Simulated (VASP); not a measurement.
# WSe2 in VASP: single point with LDA

Aim: the single point of WSe2 with LDA.

Program: VASP 6.6.1. These are calculated values, not measurements. Logs are shortened: lines on timing, memory, paths and dates and some standing lists are left out, and cuts for length are marked.

## (1) The cell of the first run

The cell holds a slab with vacuum, 3 atoms: a = 3.292 Å, b = 3.292 Å, c = 21.360 Å, α = 90.00°, β = 90.00°, γ = 120.00°.

## (2) Single point, LDA

The input, INCAR:

```
  PREC = Accurate
  ENCUT = 400
  EDIFF = 1E-6
  ISMEAR = 0
  SIGMA = 0.04
  LREAL = F
  LASPH = T
  NELM = 120
  ALGO = Normal
  ISIF = 2
  LWAVE = F
  LCHARG = F
  LDIPOL = T
  IDIPOL = 3
  DIPOL = 0.5 0.5 0.425
  NBANDS = 20
  GGA_COMPAT = F
  NELMDL = -8
```

The input, KPOINTS:

```
Automatic mesh
0
Gamma
  12 12 1
```

The input, POSCAR:

```
WSe2
1.0
    3.2919521970      0.0000000000      0.0000000000
   -1.6459760985      2.8509142306      0.0000000000
    0.0000000000      0.0000000000     21.3600000000
Se W
2 1
Direct
    0.6666666667      0.3333333333      0.3474480638
    0.6666666667      0.3333333333      0.5018725707
    0.3333333333      0.6666666667      0.4246063919
```

Potentials or basis: VASP PAW LDA potentials, release 64 (Se, W_sv).

Launch:

```sh
cat potpaw_LDA.64/Se/POTCAR potpaw_LDA.64/W_sv/POTCAR > POTCAR
mpirun -np 1 vasp_std > vasp.out
```

OUTCAR:

```text
PREC = Accurate
   ENCUT = 400
   EDIFF = 1E-6
   ISMEAR = 0
   LREAL = F
   LASPH = T
   NELM = 120
   ISIF = 2
   NELMDL = -8

 ion  position               nearest neighbor table
   1  0.667  0.333  0.347-   3 2.52   3 2.52   3 2.52
   2  0.667  0.333  0.502-   3 2.52   3 2.52   3 2.52
   3  0.333  0.667  0.425-   1 2.52   1 2.52   1 2.52   2 2.52   2 2.52   2 2.52

  LATTYP: Found a hexagonal cell.
 ALAT       =     3.2919521970
 C/A-ratio  =     6.4885510851

  Lattice vectors:

 A1 = (   3.2919521970,   0.0000000000,   0.0000000000)
 A2 = (  -1.6459760985,   2.8509142306,   0.0000000000)
 A3 = (   0.0000000000,   0.0000000000,  21.3600000000)

Analysis of symmetry for initial positions (statically):
=====================================================================
 Subroutine PRICEL returns:
 Original cell was already a primitive cell.

 Routine SETGRP: Setting up the symmetry group for a
 hexagonal supercell.

 Subroutine GETGRP returns: Found  6 space group operations
 (whereof  6 operations were pure point group operations)
 out of a pool of 24 trial point group operations.

The static configuration has the point symmetry C_3v.

Analysis of symmetry for dynamics (positions and initial velocities):
=====================================================================
 Subroutine PRICEL returns:
 Original cell was already a primitive cell.

 Routine SETGRP: Setting up the symmetry group for a
 hexagonal supercell.

 Subroutine GETGRP returns: Found  6 space group operations
 (whereof  6 operations were pure point group operations)
 out of a pool of 24 trial point group operations.

The dynamic configuration has the point symmetry C_3v.

 Subroutine INISYM returns: Found  6 space group operations
 (whereof  6 operations are pure point group operations),
 and found     1 'primitive' translations

----------------------------------------------------------------------------------------

                                     Primitive cell

  volume of cell :     200.4652

  direct lattice vectors                    reciprocal lattice vectors
     3.291952197  0.000000000  0.000000000     0.303771118  0.175382337  0.000000000
    -1.645976099  2.850914231  0.000000000     0.000000000  0.350764674  0.000000000
     0.000000000  0.000000000 21.360000000     0.000000000  0.000000000  0.046816479

  length of vectors
[... 82 lines left out ...]
   IBRION =     -1    ionic relax: 0-MD 1-quasi-New 2-CG
   NFREE  =      0    steps in history (QN), initial steepest desc. (CG)
   ISIF   =      2    stress and relaxation
   ISYM   =      2    0-nonsym 1-usesym 2-fastsym
   POTIM  = 0.5000    time-step for ionic-motion
   TEBEG  =    0.0;   TEEND  =   0.0 temperature during run
   PSTRESS=    0.0 pullay stress
   NELECT =      26.0000    total number of electrons
   NUPDOWN=      -1.0000    fix difference up-down
   EMIN   =  10.00;   EMAX   =-10.00  energy-range for DOS
   EFERMI =   0.00;   METHOD = LEGACY
   ISMEAR =     0;   SIGMA  =   0.04  broadening in eV -4-tet -1-fermi 0-gaus
   EFERMI_NEDOS =   21; number of points for ismear=-14 and -15
   IALGO  =     38    algorithm
   IMIX   =      4    mixing-type and parameters
     AMIX     =   0.40;   BMIX     =  1.00
     AMIX_MAG =   1.60;   BMIX_MAG =  1.00
  volume/ion in A,a.u.               =      66.82       450.94
  Fermi-wavevector in a.u.,A,eV,Ry     =   0.828679  1.565976  9.343240  0.686709
  Thomas-Fermi vector in A             =   1.941096
   LORBIT       =      0    0 simple, 1 ext, 2 COOP (PROOUT), +10 PAW based schemes
   GGA     = CA    functional components
   LHFCALC =     F    Hartree Fock is set to
   AEXX    =    0.0000 exact exchange contribution
   IVDW    =     0    specifies the selected vdW correction
   LEPSILON=     F    determine dielectric tensor
   LRPA    =     F    only Hartree local field effects (RPA)
 non-spin polarized calculation
 Gauss-broadening in eV      SIGMA  =   0.04
  energy-cutoff  :      400.00
  volume of cell :      200.47
 maximum number of plane-waves:      3693
 NGX is ok and might be reduce to    24
   NGX = 11   NGY = 11   NGZ = 69

 dipolmoment           0.000000      0.000000      0.000000 electrons x Angstroem

 number of electron      25.9999999 magnetization

 dipolmoment           0.000000      0.000000     -0.000116 electrons x Angstroem

 Free energy of the ion-electron system (eV)
  ---------------------------------------------------
  ext. energy  EPLUGINS =         0.00000000
  ---------------------------------------------------
  free energy    TOTEN  =       -24.11101337 eV

  energy without entropy =      -24.11101337  energy(sigma->0) =      -24.11101337

 E-fermi :  -1.7811     XC(G=0):  -3.8311

 val. band max:       -1.9956040061   @ k =   0.3333   0.3333   0.0000
 cond. band min:      -0.4279329133   @ k =   0.3333   0.3333   0.0000
 fundamental gap:      1.5676710928
 Fermi energy:        -1.7810993161

 k-point     1 :       0.0000    0.0000    0.0000
  band No.  band energies     occupation
      1     -75.5146      2.00000
      2     -40.0309      2.00000
      3     -39.8996      2.00000
      4     -39.8996      2.00000
      5     -16.8292      2.00000
      6     -15.4784      2.00000
[... 426 lines left out ...]
     19       4.5165      0.00000
     20       6.6931      0.00000

------------------------ aborting loop because EDIFF is reached ----------------------------------------

 vacuum level on the upper side and lower side of the slab       (xc-potential included)        -0.191        -0.189

  FORCE on cell =-STRESS in cart. coord.  units (eV):
  Direction    XX          YY          ZZ          XY          YZ          ZX
  --------------------------------------------------------------------------------------
  -------------------------------------------------------------------------------------
  Total       -0.9984028     -0.9984028      0.2231014     -0.0000000      0.0000000      0.0000000
  in kB       -7.9795328     -7.9795328      1.7830931     -0.0000000      0.0000000      0.0000000
  external PRESSURE =      -4.7253242 kB  Pullay stress =       0.0000000 kB

 VOLUME and BASIS-vectors are now :
 -----------------------------------------------------------------------------
  energy-cutoff  :      400.00
  volume of cell :      200.47
      direct lattice vectors                 reciprocal lattice vectors
     3.291952197  0.000000000  0.000000000     0.303771118  0.175382337  0.000000000
    -1.645976099  2.850914231  0.000000000     0.000000000  0.350764674  0.000000000
     0.000000000  0.000000000 21.360000000     0.000000000  0.000000000  0.046816479

 POSITION                                       TOTAL-FORCE (eV/Angst)
 -----------------------------------------------------------------------------------
      1.64598      0.95030      7.42149        -0.000000      0.000000     -0.092578
      1.64598      0.95030     10.72000         0.000000      0.000000      0.057957
     -0.00000      1.90061      9.06959        -0.000000     -0.000000      0.034622
 -----------------------------------------------------------------------------------
    total drift:                               -0.000000      0.000000      0.000336

  FREE ENERGIE OF THE ION-ELECTRON SYSTEM (eV)
  ---------------------------------------------------
  free  energy   TOTEN  =       -24.1110133652 eV

  energy  without entropy=      -24.1110133652  energy(sigma->0) =      -24.11101337

 vacuum level on the upper side and lower side of the slab         3.264         3.267
```

OSZICAR:

```text
N       E                     dE             d eps       ncg     rms          rms(c)
DAV:   1     0.155058484431E+03    0.15506E+03   -0.12055E+04   912   0.841E+02
DAV:   2    -0.121206914535E+02   -0.16718E+03   -0.16373E+03  1016   0.218E+02
DAV:   3    -0.249264663832E+02   -0.12806E+02   -0.12724E+02  1000   0.590E+01
[... 16 lines left out ...]
DAV:  20    -0.241109969130E+02   -0.26287E-04   -0.13229E-06   832   0.430E-03    0.364E-03
DAV:  21    -0.241110073816E+02   -0.10469E-04   -0.25156E-07   740   0.165E-03    0.987E-04
DAV:  22    -0.241110113163E+02   -0.39347E-05   -0.12028E-07   680   0.113E-03    0.536E-04
DAV:  23    -0.241110125421E+02   -0.12258E-05   -0.50191E-08   656   0.657E-04    0.392E-04
DAV:  24    -0.241110133652E+02   -0.82319E-06   -0.30024E-08   628   0.445E-04
   1 F= -.24111013E+02 E0= -.24111013E+02  d E =-.101592E-15
```

Run time: 81 s. Hardware: 1 thread of Intel Xeon 8481C, shared host; peak memory 0.23 GiB.

Results:

| Property | Result |
| --- | --- |
| Free energy | -24.1110 eV |
| Largest force | 0.093 eV/Å |
| Band gap on the k mesh | 1.57 eV |

Forces in eV/Å, atoms in the order of the input:
```
Se   0.000  0.000 -0.093
Se   0.000  0.000  0.058
W    0.000  0.000  0.035
```

Caveat: spin-orbit coupling is left out, which moves the levels of the heavy elements.
